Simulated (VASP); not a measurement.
Wanted: the native input for a VASP 6.6.1 run.

```
Task                   : single point
Functional             : RPBE
Potentials or basis    : VASP PAW PBE potentials, release 64 (Cd, Te)
Cutoff                 : 500 eV
k mesh                 : 10 × 10 × 10
Occupations            : gaussian, width 0.02 eV
Spin                   : no spin polarisation
Dipole correction      : no
Further INCAR settings : ALGO = Normal; EDIFF = 1e-06; NBANDS = 16
```

The structure of CdTe lies in POSCAR:

```
CdTe
1.0
    0.0000000000      3.3599995590      3.3599995590
    3.3599995590      0.0000000000      3.3599995590
    3.3599995590      3.3599995590      0.0000000000
Cd Te
1 1
Direct
    0.0000000000      0.0000000000      0.0000000000
    0.7500000000      0.7500000000      0.7500000000
```

One way to write it, as run:

INCAR

```
ALGO = Normal
EDIFF = 1E-6
ENCUT = 500
GGA = RP
GGA_COMPAT = False
ISIF = 2
ISMEAR = 0
LASPH = True
LCHARG = False
LREAL = False
LWAVE = False
NBANDS = 16
NELM = 120
PREC = Accurate
SIGMA = 0.02
```

KPOINTS

```
k-points
0
Gamma
  10 10 10
```

Potentials or basis: VASP PAW PBE potentials, release 64 (Cd, Te).

Run with:

```bash
$ cat potpaw_PBE.64/Cd/POTCAR potpaw_PBE.64/Te/POTCAR > POTCAR
$ mpirun -np 1 vasp_std > vasp.out
```

Results of the run:

```json
{
 "Pressure": "0.1 GPa",
 "Band gap on the k mesh": "0.60 eV"
}
```

Caveat: semilocal functionals underestimate gaps, and a narrow one can read as zero; the PAW data sets were made with another functional, which shifts forces and pressure a little; spin-orbit coupling is left out, which moves the levels of the heavy elements.

Run time: 82 s on 1 thread of Intel Xeon 8481C, on a shared host, peak memory 0.23 GiB.
